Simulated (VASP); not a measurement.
# SiGe3 (R3m) in VASP: single point with PBE

Aim: the single point of SiGe3 with PBE.

Program: VASP 6.6.1. These are calculated values, not measurements. Logs are shortened: lines on timing, memory, paths and dates and some standing lists are left out, and cuts for length are marked.

## (1) The cell of the first run

The structure is trigonal, space group R3m (No. 160). Conventional cell: a = 3.968 Å, b = 3.968 Å, c = 19.402 Å, α = 90.00°, β = 90.00°, γ = 120.00°. Si (site symmetry 3m) has 4 Ge at 2.40 to 2.42 Å within 3.2 Å. Ge (site symmetry 3m) has 4 Ge at 2.44 to 2.46 Å within 3.2 Å. Within 3.2 Å of Ge (site symmetry 3m) lie 3 Si at 2.42 Å and 1 Ge at 2.46 Å. Ge (site symmetry 3m) has 1 Si at 2.40 Å and 3 Ge at 2.44 Å within 3.2 Å.

## (2) Single point, PBE

INCAR reads:

```
  ALGO = Normal
  EDIFF = 1E-6
  ENCUT = 520
  GGA = PE
  ISIF = 2
  ISMEAR = 0
  LASPH = True
  LCHARG = True
  LELF = True
  LREAL = False
  LVHAR = True
  LWAVE = False
  NBANDS = 31
  NELM = 100
  PREC = Accurate
  SIGMA = 0.01
```

KPOINTS reads:

```
k-points
0
Gamma
  6 6 6
```

POSCAR reads:

```
SiGe3
1.0
    1.9838896617      1.1453992303      6.4671925848
   -1.9838896617      1.1453992303      6.4671925848
    0.0000000000     -2.2907984605      6.4671925848
Si Ge
1 3
Direct
    1.0000856422      0.0000856422      0.0000856422
    0.5000462097      0.5000462097      0.5000462097
    0.3734068851      0.3734068851      0.3734068851
    0.8764612631      0.8764612631      0.8764612631
```

Potentials or basis: VASP PAW PBE potentials, release 64 (Si, Ge_d).

Run with:

```console
cat potpaw_PBE.64/Si/POTCAR potpaw_PBE.64/Ge_d/POTCAR > POTCAR
mpirun -np 1 vasp_std > vasp.out
```

OUTCAR:

```text
EDIFF = 1E-6
   ENCUT = 520
   GGA = PE
   ISIF = 2
   ISMEAR = 0
   LASPH = True
   LREAL = False
   NELM = 100
   PREC = Accurate

 ion  position               nearest neighbor table
   1  0.000  0.000  0.000-   4 2.40   3 2.42   3 2.42   3 2.42
   2  0.500  0.500  0.500-   4 2.44   4 2.44   4 2.44   3 2.46
   3  0.373  0.373  0.373-   1 2.42   1 2.42   1 2.42   2 2.46
   4  0.876  0.876  0.876-   1 2.40   2 2.44   2 2.44   2 2.44

  LATTYP: Found a trigonal (rhomboedric) cell.
 ALAT       =     6.8609283275
 COS(alpha) =     0.8327757491

  Lattice vectors:

 A1 = (   1.9838896617,   1.1453992303,   6.4671925848)
 A2 = (  -1.9838896617,   1.1453992303,   6.4671925848)
 A3 = (   0.0000000000,  -2.2907984605,   6.4671925848)

Analysis of symmetry for initial positions (statically):
=====================================================================
 Subroutine PRICEL returns:
 Original cell was already a primitive cell.

 Routine SETGRP: Setting up the symmetry group for a
 trigonal (rhombohedral) supercell.

 Subroutine GETGRP returns: Found  6 space group operations
 (whereof  6 operations were pure point group operations)
 out of a pool of 12 trial point group operations.

The static configuration has the point symmetry C_3v.

Analysis of symmetry for dynamics (positions and initial velocities):
=====================================================================
 Subroutine PRICEL returns:
 Original cell was already a primitive cell.

 Routine SETGRP: Setting up the symmetry group for a
 trigonal (rhombohedral) supercell.

 Subroutine GETGRP returns: Found  6 space group operations
 (whereof  6 operations were pure point group operations)
 out of a pool of 12 trial point group operations.

The dynamic configuration has the point symmetry C_3v.

 Subroutine INISYM returns: Found  6 space group operations
 (whereof  6 operations are pure point group operations),
 and found     1 'primitive' translations

----------------------------------------------------------------------------------------

                                     Primitive cell

  volume of cell :      88.1742

[... 82 lines left out ...]
 SYSTEM =  unknown system
   PREC   = accura    normal or accurate (medium, high low for compatibility)
   ISTART =      0    job   : 0-new  1-cont  2-samecut
   ICHARG =      2    charge: 1-file 2-atom 10-const
   ISPIN  =      1    spin polarized calculation?
   LNONCOLLINEAR =      F non collinear calculations
   LSORBIT =      F    spin-orbit coupling
   LASPH  =      T    aspherical Exc in radial PAW
   ENCUT  =  520.0 eV  38.22 Ry    6.18 a.u.  12.76 12.76 12.76*2*pi/ulx,y,z
   NELM   =    100;   NELMIN=  2; NELMDL= -5     # of ELM steps
   EDIFF  = 0.1E-05   stopping-criterion for ELM
   LREAL  =      F    real-space projection
   EDIFFG = 0.1E-04   stopping-criterion for IOM
   NSW    =      0    number of steps for IOM
   IBRION =     -1    ionic relax: 0-MD 1-quasi-New 2-CG
   NFREE  =      0    steps in history (QN), initial steepest desc. (CG)
   ISIF   =      2    stress and relaxation
   ISYM   =      2    0-nonsym 1-usesym 2-fastsym
   POTIM  = 0.5000    time-step for ionic-motion
   TEBEG  =    0.0;   TEEND  =   0.0 temperature during run
   PSTRESS=    0.0 pullay stress
   NELECT =      46.0000    total number of electrons
   NUPDOWN=      -1.0000    fix difference up-down
   EMIN   =  10.00;   EMAX   =-10.00  energy-range for DOS
   EFERMI =   0.00;   METHOD = LEGACY
   ISMEAR =     0;   SIGMA  =   0.01  broadening in eV -4-tet -1-fermi 0-gaus
   EFERMI_NEDOS =   21; number of points for ismear=-14 and -15
   IALGO  =     38    algorithm
   IMIX   =      4    mixing-type and parameters
     AMIX     =   0.40;   BMIX     =  1.00
     AMIX_MAG =   1.60;   BMIX_MAG =  1.00
  volume/ion in A,a.u.               =      22.04       148.76
  Fermi-wavevector in a.u.,A,eV,Ry     =   1.317893  2.490457 23.631185  1.736843
  Thomas-Fermi vector in A             =   2.447902
   LORBIT       =      0    0 simple, 1 ext, 2 COOP (PROOUT), +10 PAW based schemes
   GGA     = PE    functional components
   LHFCALC =     F    Hartree Fock is set to
   AEXX    =    0.0000 exact exchange contribution
   IVDW    =     0    specifies the selected vdW correction
   LEPSILON=     F    determine dielectric tensor
   LRPA    =     F    only Hartree local field effects (RPA)
 non-spin polarized calculation
 Gauss-broadening in eV      SIGMA  =   0.01
  energy-cutoff  :      520.00
  volume of cell :       88.17
 maximum number of plane-waves:      2425
 NGX is ok and might be reduce to    54
   NGX = 25   NGY = 25   NGZ = 25

 number of electron      45.9999997 magnetization

 Free energy of the ion-electron system (eV)
  ---------------------------------------------------
  ext. energy  EPLUGINS =         0.00000000
  ---------------------------------------------------
  free energy    TOTEN  =       -18.84809730 eV

  energy without entropy =      -18.84809730  energy(sigma->0) =      -18.84809730

 E-fermi :   5.2733     XC(G=0):  -9.7958

 val. band max:        5.1763411607   @ k =   0.0000   0.0000   0.0000
 cond. band min:       5.5621856347   @ k =   0.5000   0.5000   0.0000
 fundamental gap:      0.3858444740
 Fermi energy:         5.2732526964

 k-point     1 :       0.0000    0.0000    0.0000
  band No.  band energies     occupation
      1     -19.5081      2.00000
      2     -19.5081      2.00000
      3     -19.5009      2.00000
      4     -19.4400      2.00000
      5     -19.4400      2.00000
      6     -19.3739      2.00000
[... 805 lines left out ...]
     30      12.3182      0.00000
     31      12.7937      0.00000

 [... further k-points ...]
[... 5 lines left out ...]
  --------------------------------------------------------------------------------------
  -------------------------------------------------------------------------------------
  Total        1.4137552      1.4137552      1.3917497      0.0000000      0.0000000      0.0000000
  in kB       25.6887731     25.6887731     25.2889198      0.0000000      0.0000000      0.0000000
  external PRESSURE =      25.5554887 kB  Pullay stress =       0.0000000 kB

 VOLUME and BASIS-vectors are now :
 -----------------------------------------------------------------------------
  energy-cutoff  :      520.00
  volume of cell :       88.17
      direct lattice vectors                 reciprocal lattice vectors
     1.983889662  1.145399230  6.467192585     0.252030145  0.145509672  0.051542200
    -1.983889662  1.145399230  6.467192585    -0.252030145  0.145509672  0.051542200
     0.000000000 -2.290798461  6.467192585     0.000000000 -0.291019345  0.051542200

 POSITION                                       TOTAL-FORCE (eV/Angst)
 -----------------------------------------------------------------------------------
      0.00000      0.00000      0.00166         0.000000      0.000000      0.004316
      0.00000      0.00000      9.70169         0.000000     -0.000000     -0.002723
      0.00000      0.00000      7.24468         0.000000     -0.000000     -0.060350
      0.00000      0.00000     17.00473         0.000000      0.000000      0.058757
 -----------------------------------------------------------------------------------
    total drift:                                0.000000     -0.000000      0.000203

  FREE ENERGIE OF THE ION-ELECTRON SYSTEM (eV)
  ---------------------------------------------------
  free  energy   TOTEN  =       -18.8480972967 eV

  energy  without entropy=      -18.8480972967  energy(sigma->0) =      -18.84809730
```

stdout:

```text
POSCAR found type information on POSCAR SiGe
 POSCAR found :  2 types and       4 ions
 scaLAPACK will be used
 LDA part: xc-table for (Slater+PW92), standard interpolation
 POSCAR, INCAR and KPOINTS ok, starting setup
 FFT: planning ... GRIDC
 FFT: planning ... GRID_SOFT
 FFT: planning ... GRID
 WAVECAR not read
 entering main loop
```

Wall time 2.9 min (1 thread of AMD EPYC 9R14 (Zen 4), shared host); peak memory 0.38 GiB.

What came out:

```yaml
Free_energy: -18.8481 eV
Pressure: 2.6 GPa
Largest_force: 0.060 eV/Å
Band_gap_on_the_k_mesh: 0.39 eV, indirect (the least direct gap lies 4.1 meV higher)
```

Forces on the atoms (eV/Å):
```
Si   0.000  0.000  0.004
Ge   0.000  0.000 -0.003
Ge   0.000  0.000 -0.060
Ge   0.000  0.000  0.059
```

A k mesh can miss the band edges.
